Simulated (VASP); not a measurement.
Wanted: the native input for a VASP 6.6.1 run.

```
Task                   : electric field gradients
Functional             : LDA
Potentials or basis    : VASP PAW LDA potentials, release 64 (Ga_d, O)
Cutoff                 : 520 eV
k mesh                 : 10 × 10 × 6
Occupations            : fermi-dirac, width 0.02 eV
Spin                   : no spin polarisation
Dipole correction      : no
Further INCAR settings : ALGO = Normal; EDIFF = 1e-08; NBANDS = 55
```

The structure of Ga2O3 lies in POSCAR:

```
Ga2O3
1.0
    6.1070000000     -1.5185500000      0.0000000000
    6.1070000000      1.5185500000      0.0000000000
   -1.3859888959      0.0000000000      5.6300087380
Ga O
4 6
Direct
    0.0911833854      0.0911833854      0.7953103732
    0.9088166146      0.9088166146      0.2046896268
    0.6595088908      0.6595088908      0.3127354657
    0.3404911092      0.3404911092      0.6872645343
    0.1689536157      0.1689536157      0.1084335272
    0.8310463843      0.8310463843      0.8915664728
    0.1722026499      0.1722026499      0.5603133890
    0.8277973501      0.8277973501      0.4396866110
    0.4967068351      0.4967068351      0.2537038787
    0.5032931649      0.5032931649      0.7462961213
```

The input as run:

INCAR

```
SYSTEM = Ga2O3
PREC = Accurate
ENCUT = 520
EDIFF = 1E-8
ISMEAR = -1
SIGMA = 0.02
LREAL = .FALSE.
LASPH = .TRUE.
NELM = 80
ALGO = Normal
ISIF = 2
LWAVE = .FALSE.
LCHARG = .FALSE.
GGA = CA
LEFG = .TRUE.
NBANDS = 55
KPAR = 4
```

KPOINTS

```
Automatic mesh
0
G
  10 10 6
  0 0 0
```

Potentials or basis: VASP PAW LDA potentials, release 64 (Ga_d, O).

Run with:

```bash
$ cat potpaw_LDA.64/Ga_d/POTCAR potpaw_LDA.64/O/POTCAR > POTCAR
$ mpirun -np 4 vasp_std > vasp.out
```

It gave:

```yaml
Pressure: -3.5 GPa
Largest_force: 0.230 eV/Å
Band_gap_on_the_k_mesh: 2.28 eV (least direct gap 2.31 eV)
Largest_electric_field_gradient_by_atom: Ga +32.4, +24.7 (each value once); O -82.0, +40.5, -110.7 (each value once) V/Å²
```

Caveat: the cell stands under tension; without QUAD_EFG the Cq values of the log hold for a quadrupole moment of 1 mb, not for the nuclei.

Wall time 3.6 min on 4 MPI ranks on Intel(R) Xeon(R) 6975P-C (Granite Rapids), with other jobs on the host, peak memory 0.77 GiB a rank.
